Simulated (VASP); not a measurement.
Wanted: the native input for a VASP 6.6.1 run.

| Quantity | Value |
| --- | --- |
| Task | single point |
| Functional | PBE |
| Potentials or basis | VASP PAW PBE potentials, release 64 (Ti_sv, O_h) |
| Cutoff | 910 eV |
| k mesh | 12 × 12 × 1 |
| Occupations | gaussian, width 0.02 eV |
| Spin | no spin polarisation |
| Dipole correction | yes |
| Further INCAR settings | ALGO = Normal; EDIFF = 1e-06; NBANDS = 19; NELMDL = -8 |

The structure of TiO2 lies in POSCAR:

```
TiO2
1.0
    2.9895007801      0.0000000000      0.0000000000
   -1.4947503900      2.5889836202      0.0000000000
    0.0000000000      0.0000000000     28.6826944000
Ti O
1 2
Direct
    0.3333333333      0.6666666667      0.3137780529
    0.6666666667      0.3333333333      0.3474120805
    0.0000000000      0.0000000000      0.2801440253
```

The input as run:

INCAR

```
ALGO = Normal ; DIPOL = 0.5 0.5 0.314
EDIFF = 1E-6 ; ENCUT = 910
GGA = PE ; GGA_COMPAT = F
IDIPOL = 3 ; ISIF = 2
ISMEAR = 0 ; LASPH = T
LCHARG = T ; LDIPOL = T
LELF = T ; LREAL = F
LVACPOTAV = T ; LVHAR = T
LWAVE = F ; NBANDS = 19
NELM = 120 ; NELMDL = -8
PREC = Accurate ; SIGMA = 0.02
```

KPOINTS

```
k-points
0
Gamma
  12 12 1
```

Potentials or basis: VASP PAW PBE potentials, release 64 (Ti_sv, O_h).

Run with:

```console
$ cat potpaw_PBE.64/Ti_sv/POTCAR potpaw_PBE.64/O_h/POTCAR > POTCAR
$ mpirun -np 1 vasp_std > vasp.out
```

Results of the run:

| Property | Result |
| --- | --- |
| Largest force | 0.065 eV/Å |
| Band gap on the k mesh | 2.71 eV (least direct gap 2.87 eV) |

Wall time 8.7 min on 1 thread of Intel(R) Xeon(R) Platinum 8259CL CPU @ 2.50GHz (Skylake/Cascade Lake) (shared host), peak memory 0.65 GiB.
